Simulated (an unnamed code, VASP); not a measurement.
Cu: VASP beside the unnamed code

```
CELL_PARAMETERS angstrom
2.88473 2.88473 -2.88473
2.88473 -2.88473 2.88473
-2.88473 -2.88473 -2.88473
ATOMIC_POSITIONS crystal
Cu 0.00000 0.00000 0.50000
Cu 0.50000 0.00000 0.50000
Cu 0.00000 0.50000 0.50000
Cu 0.50000 0.50000 0.50000
Cu 0.00000 0.00000 0.00000
Cu 0.50000 0.00000 0.00000
Cu 0.00000 0.50000 0.00000
Cu 0.50000 0.50000 0.00000
```

Alike in both runs: functional PBE; k mesh 8 × 8 × 8; occupations gaussian, width 0.1 eV; no spin polarisation.

The unnamed code relaxed the structure, and its values are those at the end. VASP's run is a single point on that final structure, the one shown.

|  | VASP | unnamed code |
| --- | --- | --- |
| version | VASP 6.6.1 | unnamed code |
| potentials or method | VASP PAW PBE potentials, release 64 (Cu) | scalar-relativistic, plane waves, PAW |
| plane-wave cutoff (eV) | 520 | 420 |
| valence electrons in the cell | 88 | 152 |

The unnamed code gave:

```
gap on the k mesh at the Fermi level (eV) : none
pressure (GPa)                            : 0.0
```

Problem. What did VASP give for the same quantities?

Solution. gap on the k mesh at the Fermi level (eV): none; pressure (GPa): 1.4.

A gap of «none» marks a metal or a gap that the smearing closes. VASP's potentials hold 88 valence electrons a cell and the unnamed code's 152, so a difference there can come from the potentials and not from the codes.

Run times:

- unnamed code: 15 s of wall time on 1 thread of an Intel Xeon 6975P-C (Granite Rapids), started by `dft run input.yaml --threads 1 --pin off --max-ram 2560MiB --backend cpu --events-out ev --progress --plain --runs-dir out`.

Each time is that of a single run on a host shared with other jobs, which can slow it. The unnamed code's time covers its whole relaxation, of 2 steps. The unnamed code was a development build. These times show the scale of the cost.
